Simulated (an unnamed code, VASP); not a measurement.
**ScTi2O2 in VASP and in the unnamed code**

```
CELL_PARAMETERS angstrom
3.02500 0.00000 0.00000
-1.51250 2.61973 0.00000
0.00000 0.00000 7.54893
ATOMIC_POSITIONS crystal
Sc 0.00000 0.00000 0.00000
Ti 0.33333 0.66667 0.34675
Ti 0.66667 0.33333 0.65325
O 0.33333 0.66667 0.83192
O 0.66667 0.33333 0.16808
```

Change from the starting cell: built by hand: Layered vacancy-ordered rocksalt, anti-La2O3-like stacking (P-3m1, No. 164).

Alike in both runs: functional PBE; k mesh 6 × 6 × 2; occupations gaussian, width 0.2 eV; collinear spin.

The unnamed code relaxed the structure, and its values are those at the end. VASP's run is a single point on that final structure, the one shown.

|  | VASP | unnamed code |
| --- | --- | --- |
| version | VASP 6.6.1 | unnamed code |
| potentials or method | VASP PAW PBE potentials, release 64 (Sc_sv, Ti_sv, O) | scalar-relativistic, plane waves, PAW |
| plane-wave cutoff (eV) | 520 | 420 |
| valence electrons in the cell | 47 | 47 |

```csv
,VASP,unnamed code,unnamed code less VASP
gap on the k mesh at the Fermi level (eV),none,none,-
pressure (GPa),0.8,0.2,-0.64
rms of the force components (eV/Å),0.050,0.033,-0.0171
net moment per atom (μB),0.00,0.00,0.000
```

A gap of «none» marks a metal or a gap that the smearing closes. With one functional, cell and mesh, what is left measures potentials, basis and numerics. The unnamed code's warnings: seeded moment not kept.

The k mesh is coarse, so the values compare programs but aren't converged.

Time and hardware:

- unnamed code: 11 s of wall time on 1 thread of an AMD EPYC 9R45 (Zen 5), started by `dft run input.yaml --threads 1 --pin off --max-ram 2560MiB --backend cpu --events-out ev --progress --plain --runs-dir out`.

Each time is that of a single run on a shared host, so it is rough. The unnamed code's time covers its whole relaxation, of 5 steps. The unnamed code was a development build. These times show the scale of the cost.
